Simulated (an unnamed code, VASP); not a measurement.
## Two plane-wave programs on ZrGe2Pd3

The input INCAR:

```
PREC     = Accurate       # precision mode
ENCUT    = 600            # plane-wave cutoff, eV
EDIFF    = 1E-6           # SCF threshold, eV
ISMEAR   = 0              # smearing method
SIGMA    = 0.2            # smearing width, eV
LREAL    = False          # projectors in reciprocal space
LASPH    = True           # aspherical terms in the spheres
NELM     = 60             # most SCF steps
ALGO     = Normal         # electronic algorithm
ISIF     = 3              # what is computed and relaxed
LWAVE    = False          # write WAVECAR
LCHARG   = False          # write CHGCAR
GGA      = PE             # functional
IBRION   = 2              # ionic algorithm
NSW      = 36             # ionic steps
EDIFFG   = -0.08          # ionic threshold
```

The input KPOINTS:

```
regular mesh
0
Gamma
  4 4 3
```

POSCAR

```
ZrGe2Pd3
1.0
    4.3968291400      0.0000000000      0.0000000000
    0.0000000000      4.3968291400      0.0000000000
    0.0000000000      0.0000000000      5.4468240000
Zr Ge Pd
1 2 3
Direct
    0.5000000000      0.5000000000      0.5000000000
    0.0000000000      0.0000000000      0.0000000000
    0.0000000000      0.0000000000      0.5000000000
    0.5000000000      0.5000000000      0.0000000000
    0.0000000000      0.5000000000      0.0000000000
    0.5000000000      0.0000000000      0.0000000000
```

Input for the unnamed code:

```yaml
crystal:
  lattice:
    - [4.39682914, 0.0, 0.0]
    - [0.0, 4.39682914, 0.0]
    - [0.0, 0.0, 5.446824]
  atoms:
    - { symbol: Zr, position: [0.5, 0.5, 0.5] }
    - { symbol: Ge, position: [0.0, 0.0, 0.0] }
    - { symbol: Ge, position: [0.0, 0.0, 0.5] }
    - { symbol: Pd, position: [0.5, 0.5, 0.0] }
    - { symbol: Pd, position: [0.0, 0.5, 0.0] }
    - { symbol: Pd, position: [0.5, 0.0, 0.0] }
basis:
  ecutwfc: 420
kpoints:
  mp_grid: { grid: [4, 4, 3] }
hamiltonian:
  xc: pbe
scf:
  occupations: { method: gaussian, width: 0.2 }
  lower_state_search: "off"
output:
  forces: true
  stress: true
  eigenvalues: true
relax:
  adjacent_minimum: "off"
  f_tol: 0.08
  max_steps: 16
  cell: { stress_tol: 0.8 }
```

Alike in both runs: task relaxation of cell and atoms; functional PBE; k mesh 4 × 4 × 3; occupations gaussian, width 0.2 eV; no spin polarisation.

|  | VASP | unnamed code |
| --- | --- | --- |
| version | VASP 6.6.1 | unnamed code |
| potentials or method | VASP PAW PBE potentials, release 64 (Zr_sv, Ge_d, Pd) | scalar-relativistic, plane waves, PAW |
| plane-wave cutoff (eV) | 600 | 420 |
| valence electrons in the cell | 70 | 94 |

The unnamed code gave:

```
gap on the k mesh at the Fermi level, each at its own relaxed structure (eV)  : none
relaxed volume (Å³/atom)                                                      : 21.01
relaxed length of the cell vector where the two differ most in proportion (Å) : 5.001
```

Question: Which values does VASP return?

Answer: gap on the k mesh at the Fermi level, each at its own relaxed structure (eV): none; relaxed volume (Å³/atom): 21.03; relaxed length of the cell vector where the two differ most in proportion (Å): 5.004.

A gap of «none» marks a metal or a gap that the smearing closes. VASP's potentials hold 70 valence electrons a cell and the unnamed code's 94, so a difference there can come from the potentials and not from the codes.

The k mesh is coarse, so the values compare programs but aren't converged. Noted on VASP's run: the volume moved by over 15 %.

Cost of the runs:

- unnamed code: 57 s of wall time on 1 thread of an Intel Xeon at 2.7 GHz, started by `dft run input.yaml --threads 1 --pin off --max-ram 2560MiB --backend cpu --events-out ev --progress --plain --runs-dir out`.

Each run was timed once on a shared host, so it is rough. The unnamed code's time covers its whole relaxation, of 9 steps. The unnamed code was a development build.
